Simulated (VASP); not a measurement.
Input of a VASP 6.6.1 run:

Contents of INCAR:

```
SYSTEM = ZrTaN
PREC = Accurate
ENCUT = 600
EDIFF = 1E-6
ISMEAR = -1
SIGMA = 0.15
LREAL = .False.
LASPH = .True.
NELM = 120
ALGO = Normal
ISIF = 2
LWAVE = .False.
LCHARG = .True.
GGA = PE
LELF = .True.
LVHAR = .True.
NBANDS = 37
GGA_COMPAT = .False.
```

Contents of KPOINTS:

```
regular mesh
0
Gamma
  12 12 6
  0 0 0
```

POSCAR

```
ZrTaN
1.0
    3.3363876628      0.0000000000      0.0000000000
    0.0000000000      3.3363876628      0.0000000000
    0.0000000000      0.0000000000      7.8696305945
Zr Ta N
2 2 2
Direct
    0.0000000000      0.5000000000      0.6415941992
    0.5000000000      0.0000000000      0.3584058008
    0.5000000000      0.0000000000      0.9096967099
    0.0000000000      0.5000000000      0.0903032901
    0.0000000000      0.5000000000      0.3590398856
    0.5000000000      0.0000000000      0.6409601144
```

Potentials or basis: VASP PAW PBE potentials, release 64 (Zr_sv, Ta_pv, N).

The run is started by

```bash
$ cat potpaw_PBE.64/Zr_sv/POTCAR potpaw_PBE.64/Ta_pv/POTCAR potpaw_PBE.64/N/POTCAR > POTCAR
$ mpirun -np 1 vasp_std > vasp.out
```

(1) Estimate the largest force.

(2) What does it give for the band gap on the k mesh?

(3) What does it give for the pressure?

Answers

(1) 0.033 eV/Å.

(2) zero (bands 28 and 29 overlap by 0.86 eV).

(3) 0.2 GPa.

Caveat: spin-orbit coupling is left out, which moves the levels of the heavy elements.

The PBE single point behind this (6 atoms in its input) needed 11 min of wall time on one MPI rank of AMD EPYC 9755. The host was shared, so the time is rough.
